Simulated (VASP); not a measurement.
# Br2 in VASP: phonons with PBE+D3(BJ)

Aim: the phonons of Br2 with PBE+D3(BJ).

All numbers are computed with VASP 6.6.1; they aren't measurements. Logs are shortened: lines on timing, memory, paths and dates and some standing lists are left out, and cuts for length are marked.

**1. The cell of the first run**

The cell holds a molecule in a box, 2 atoms: a = 12.472 Å, b = 12.972 Å, c = 13.472 Å, α = 90.00°, β = 90.00°, γ = 90.00°.

**2. Phonons, PBE+D3(BJ)**

The input, INCAR:

```
ALGO     = Normal         # electronic algorithm
EDIFF    = 1E-8           # SCF threshold, eV
ENCUT    = 500            # plane-wave cutoff, eV
GGA      = PE             # functional
GGA_COMPAT= False        
IBRION   = 6              # ionic algorithm
ISIF     = 2              # what is computed and relaxed
ISMEAR   = 0              # smearing method
IVDW     = 12             # dispersion correction
LASPH    = True           # aspherical terms in the spheres
LCHARG   = True           # write CHGCAR
LREAL    = False          # projectors in reciprocal space
LWAVE    = False          # write WAVECAR
NELM     = 120            # most SCF steps
NELMDL   = -8           
NFREE    = 2            
NSW      = 1              # ionic steps
POTIM    = 0.015          # step
PREC     = Accurate       # precision mode
SIGMA    = 0.005          # smearing width, eV
```

The input, KPOINTS:

```
k-points
0
Gamma
  1 1 1
```

The input, POSCAR:

```
Br
1.0
   12.4722938544      0.0000000000      0.0000000000
    0.0000000000     12.9722938544      0.0000000000
    0.0000000000      0.0000000000     13.4722938544
Br
2
Direct
    0.5119473900      0.4621396700      0.5738630600
    0.4976858400      0.5508134300      0.4261401900
```

Potentials or basis: VASP PAW PBE potentials, release 64 (Br).

On the command line:

```sh
cat potpaw_PBE.64/Br/POTCAR > POTCAR
mpirun -np 1 vasp_std > vasp.out
```

OUTCAR:

```text
EDIFF = 1E-8
   ENCUT = 500
   GGA = PE
   IBRION = 6
   ISIF = 2
   ISMEAR = 0
   IVDW = 12
   LASPH = True
   LREAL = False
   NELM = 120
   NELMDL = -8
   NFREE = 2
   NSW = 1
   POTIM = 0.015
   PREC = Accurate
 IVDW          = 12

 ion  position               nearest neighbor table
   1  0.512  0.462  0.574-   2 2.31
   2  0.498  0.551  0.426-   1 2.31

  LATTYP: Found a simple orthorhombic cell.
 ALAT       =    12.4722938544
 B/A-ratio  =     1.0400888566
 C/A-ratio  =     1.0801777132

  Lattice vectors:

 A1 = (  12.4722938544,   0.0000000000,   0.0000000000)
 A2 = (   0.0000000000,  12.9722938544,   0.0000000000)
 A3 = (   0.0000000000,   0.0000000000,  13.4722938544)

Analysis of symmetry for initial positions (statically):
=====================================================================
 Subroutine PRICEL returns:
 Original cell was already a primitive cell.

 Routine SETGRP: Setting up the symmetry group for a
 simple orthorhombic supercell.

 Subroutine GETGRP returns: Found  2 space group operations
 (whereof  1 operations were pure point group operations)
 out of a pool of  8 trial point group operations.

The static configuration has the point symmetry C_1 .
 The point group associated with its full space group is S_2 .

Analysis of symmetry for dynamics (positions and initial velocities):
=====================================================================
 Subroutine PRICEL returns:
 Original cell was already a primitive cell.

 Routine SETGRP: Setting up the symmetry group for a
 simple orthorhombic supercell.

 Subroutine GETGRP returns: Found  2 space group operations
 (whereof  1 operations were pure point group operations)
 out of a pool of  8 trial point group operations.

The dynamic configuration has the point symmetry C_1 .
 The point group associated with its full space group is S_2 .

 Subroutine INISYM returns: Found  2 space group operations
 (whereof  1 operations are pure point group operations),
 and found     1 'primitive' translations

----------------------------------------------------------------------------------------

                                     Primitive cell

  volume of cell :    2179.7398

  direct lattice vectors                    reciprocal lattice vectors
    12.472293854  0.000000000  0.000000000     0.080177713  0.000000000  0.000000000
     0.000000000 12.972293854  0.000000000     0.000000000  0.077087369  0.000000000
     0.000000000  0.000000000 13.472293854     0.000000000  0.000000000  0.074226409

  length of vectors
    12.472293854 12.972293854 13.472293854     0.080177713  0.077087369  0.074226409

  position of ions in fractional coordinates (direct lattice)
     0.511947390  0.462139670  0.573863060
     0.497685840  0.550813430  0.426140190

  ion indices of the primitive-cell ions
   primitive index   ion index
                 1           1
                 2           2

----------------------------------------------------------------------------------------

 KPOINTS: k-points

Automatic generation of k-mesh.
 Grid dimensions read from file:
 generate k-points for:    1    1    1

 Generating k-lattice:

  Cartesian coordinates                     Fractional coordinates (reciprocal lattice)
     0.080177713  0.000000000  0.000000000     1.000000000  0.000000000  0.000000000
     0.000000000  0.077087369  0.000000000     0.000000000  1.000000000  0.000000000
     0.000000000  0.000000000  0.074226409     0.000000000  0.000000000  1.000000000

  Length of vectors
     0.080177713  0.077087369  0.074226409

  Shift w.r.t. Gamma in fractional coordinates (k-lattice)
     0.000000000  0.000000000  0.000000000

 Subroutine IBZKPT returns following result:
 ===========================================

 Found      1 irreducible k-points:

 Following reciprocal coordinates:
            Coordinates               Weight
  0.000000  0.000000  0.000000      1.000000
   k-points           NKPTS =      1   k-points in BZ     NKDIM =      1   number of bands    NBANDS=     11
   number of dos      NEDOS =    301   number of ions     NIONS =      2
   total plane-waves  NPLWV = 903168
   dimension x,y,z NGX =    96 NGY =   96 NGZ =   98
   dimension x,y,z NGXF=   192 NGYF=  192 NGZF=  196
   ions per type =               2
   NGX,Y,Z   is equivalent  to a cutoff of  12.80, 12.30, 12.09 a.u.
   NGXF,Y,Z  is equivalent  to a cutoff of  25.59, 24.61, 24.19 a.u.
 SYSTEM =  unknown system
   PREC   = accura    normal or accurate (medium, high low for compatibility)
   ISTART =      0    job   : 0-new  1-cont  2-samecut
   ICHARG =      2    charge: 1-file 2-atom 10-const
   ISPIN  =      1    spin polarized calculation?
   LNONCOLLINEAR =      F non collinear calculations
   LSORBIT =      F    spin-orbit coupling
   LASPH  =      T    aspherical Exc in radial PAW
   ENCUT  =  500.0 eV  36.75 Ry    6.06 a.u.  22.74 23.65 24.56*2*pi/ulx,y,z
   NELM   =    120;   NELMIN=  2; NELMDL= -8     # of ELM steps
   EDIFF  = 0.1E-07   stopping-criterion for ELM
   LREAL  =      F    real-space projection
   EDIFFG = 0.1E-06   stopping-criterion for IOM
   NSW    =     61    number of steps for IOM
   IBRION =      6    ionic relax: 0-MD 1-quasi-New 2-CG
   NFREE  =      2    steps in history (QN), initial steepest desc. (CG)
   ISIF   =      2    stress and relaxation
   ISYM   =      2    0-nonsym 1-usesym 2-fastsym
   POTIM  = 0.0150    time-step for ionic-motion
   TEBEG  =    0.0;   TEEND  =   0.0 temperature during run
   PSTRESS=    0.0 pullay stress
   NELECT =      14.0000    total number of electrons
   NUPDOWN=      -1.0000    fix difference up-down
   EMIN   =  10.00;   EMAX   =-10.00  energy-range for DOS
   EFERMI =   0.00;   METHOD = LEGACY
   ISMEAR =     0;   SIGMA  =   0.01  broadening in eV -4-tet -1-fermi 0-gaus
   EFERMI_NEDOS =   21; number of points for ismear=-14 and -15
   IALGO  =     38    algorithm
   IMIX   =      4    mixing-type and parameters
     AMIX     =   0.40;   BMIX     =  1.00
     AMIX_MAG =   1.60;   BMIX_MAG =  1.00
  volume/ion in A,a.u.               =    1089.87      7354.81
  Fermi-wavevector in a.u.,A,eV,Ry     =   0.304310  0.575062  1.259960  0.092604
  Thomas-Fermi vector in A             =   1.176283
   LORBIT       =      0    0 simple, 1 ext, 2 COOP (PROOUT), +10 PAW based schemes
   GGA     = PE    functional components
   LHFCALC =     F    Hartree Fock is set to
   AEXX    =    0.0000 exact exchange contribution
   IVDW    =    12    specifies the selected vdW correction
   LEPSILON=     F    determine dielectric tensor
   LRPA    =     F    only Hartree local field effects (RPA)
 finite differences with symmetry
 non-spin polarized calculation
 Gauss-broadening in eV      SIGMA  =   0.01
  energy-cutoff  :      500.00
  volume of cell :     2179.74
 maximum number of plane-waves:     55279
 NGX is ok and might be reduce to    90

--------------------------------------- Ionic step        1  -------------------------------------------

 number of electron      13.9999996 magnetization

 Free energy of the ion-electron system (eV)
  ---------------------------------------------------
  ext. energy  EPLUGINS =         0.00000000
  ---------------------------------------------------
  free energy    TOTEN  =        -3.02272179 eV

  energy without entropy =       -3.02272179  energy(sigma->0) =       -3.02272179

------------------------ aborting loop because EDIFF is reached ----------------------------------------

 Edisp (eV)   -0.03524

 E8    (eV) :    -0.0158

  FORCE on cell =-STRESS in cart. coord.  units (eV):
  Direction    XX          YY          ZZ          XY          YZ          ZX
  --------------------------------------------------------------------------------------
  -------------------------------------------------------------------------------------
  Total      -0.00402     0.00144     0.01295    -0.00105    -0.01106     0.00170
  in kB      -0.00296     0.00106     0.00952    -0.00077    -0.00813     0.00125
  external pressure =        0.00 kB  Pullay stress =        0.00 kB
[... 221 lines left out ...]
  energy  without entropy=       -3.0568942536  energy(sigma->0) =       -3.05689425

--------------------------------------- Ionic step        7  -------------------------------------------

 number of electron      13.9999997 magnetization

 Free energy of the ion-electron system (eV)
  ---------------------------------------------------
  ext. energy  EPLUGINS =         0.00000000
  ---------------------------------------------------
  free energy    TOTEN  =        -3.02133375 eV

  energy without entropy =       -3.02133375  energy(sigma->0) =       -3.02133375

 E-fermi :  -6.5973     XC(G=0):  -0.5374

 val. band max:       -6.6297119082   @ k =   0.0000   0.0000   0.0000
 cond. band min:      -4.3631137164   @ k =   0.0000   0.0000   0.0000
 fundamental gap:      2.2665981918
 Fermi energy:        -6.5972731070

 k-point     1 :       0.0000    0.0000    0.0000
  band No.  band energies     occupation
      1     -21.8464      2.00000
      2     -18.9700      2.00000
      3     -10.6737      2.00000
      4      -8.6717      2.00000
      5      -8.6714      2.00000
      6      -6.6300      2.00000
      7      -6.6297      2.00000
      8      -4.3631      0.00000
      9      -0.4236      0.00000
     10       0.5323      0.00000
     11       0.5596      0.00000
[... 31 lines left out ...]
  FREE ENERGIE OF THE ION-ELECTRON SYSTEM (eV)
  ---------------------------------------------------
  free  energy   TOTEN  =        -3.0566009366 eV

  energy  without entropy=       -3.0566009366  energy(sigma->0) =       -3.05660094

 INTERNAL STRAIN TENSORS FROM DISPLACED ATOMS
 ============================================

 INTERNAL STRAIN TENSOR FOR ION    1 for displacements in x,y,z  (eV/Angst):
          X           Y           Z          XY          YZ          ZX
  --------------------------------------------------------------------------------
  x    -0.00793    -0.64372    -1.93038     0.09396     1.11444    -0.16327
  y     0.09880     4.16956    12.46667    -0.64321    -7.19715     1.11467
  z    -0.17036    -7.21072   -21.56145     1.11532    12.46523    -1.93207

 INTERNAL STRAIN TENSOR FOR ION    2 for displacements in x,y,z  (eV/Angst):
          X           Y           Z          XY          YZ          ZX
  --------------------------------------------------------------------------------
  x     0.00793     0.64372     1.93038    -0.09396    -1.11444     0.16327
  y    -0.09880    -4.16956   -12.46667     0.64321     7.19715    -1.11467
  z     0.17036     7.21072    21.56145    -1.11532   -12.46523     1.93207

 Eigenvectors and eigenvalues of the dynamical matrix
 ----------------------------------------------------

   1 f  =    9.432377 THz    59.265372 2PiTHz  314.630226 cm-1    39.009159 meV
             X         Y         Z           dx          dy          dz
      6.385158  5.995012  7.731252     0.054409   -0.352878    0.610342
      6.207284  7.145314  5.741086    -0.054409    0.352878   -0.610342

   2 f  =    0.000000 THz     0.000000 2PiTHz    0.000003 cm-1     0.000000 meV
             X         Y         Z           dx          dy          dz
      6.385158  5.995012  7.731252    -0.005020   -0.134922   -0.694097
      6.207284  7.145314  5.741086    -0.005020   -0.134922   -0.694097

   3 f/i=    0.000000 THz     0.000000 2PiTHz    0.000000 cm-1     0.000000 meV
             X         Y         Z           dx          dy          dz
      6.385158  5.995012  7.731252     0.706705   -0.023842   -0.000477
      6.207284  7.145314  5.741086     0.706705   -0.023842   -0.000477

   4 f/i=    0.000000 THz     0.000000 2PiTHz    0.000001 cm-1     0.000000 meV
             X         Y         Z           dx          dy          dz
      6.385158  5.995012  7.731252     0.023312    0.693706   -0.135014
      6.207284  7.145314  5.741086     0.023312    0.693706   -0.135014

   5 f/i=    0.083258 THz     0.523128 2PiTHz    2.777202 cm-1     0.344329 meV
             X         Y         Z           dx          dy          dz
      6.385158  5.995012  7.731252     0.536810    0.417571    0.193570
      6.207284  7.145314  5.741086    -0.536810   -0.417571   -0.193570

   6 f/i=    0.268628 THz     1.687837 2PiTHz    8.960451 cm-1     1.110954 meV
             X         Y         Z           dx          dy          dz
      6.385158  5.995012  7.731252    -0.457028    0.448455    0.300022
      6.207284  7.145314  5.741086     0.457028   -0.448455   -0.300022

 ELASTIC MODULI CONTR FROM IONIC RELAXATION (kBar)
 Direction    XX          YY          ZZ          XY          YZ          ZX
 --------------------------------------------------------------------------------
 XX          -0.0020     -0.0832     -0.2487      0.0129      0.1437     -0.0223
 YY          -0.0832     -3.5273    -10.5473      0.5450      6.0955     -0.9443
 ZZ          -0.2487    -10.5473    -31.5384      1.6298     18.2266     -2.8236
 XY           0.0129      0.5450      1.6298     -0.0842     -0.9419      0.1459
 YZ           0.1437      6.0955     18.2266     -0.9419    -10.5335      1.6318
 ZX          -0.0223     -0.9443     -2.8236      0.1459      1.6318     -0.2528
 --------------------------------------------------------------------------------
```

Wall time 11 min (1 thread of Intel Xeon 8481C, shared host); peak memory 1.7 GiB.

What came out:

```
Highest phonon frequency at Γ : 315 cm⁻¹
Dispersion energy per atom    : -0.018 eV
```

Phonon frequencies in cm⁻¹ (negative: imaginary):
```tsv
q point	frequencies
(0.000, 0.000, 0.000)	-9 -3 0 0 0 315
```
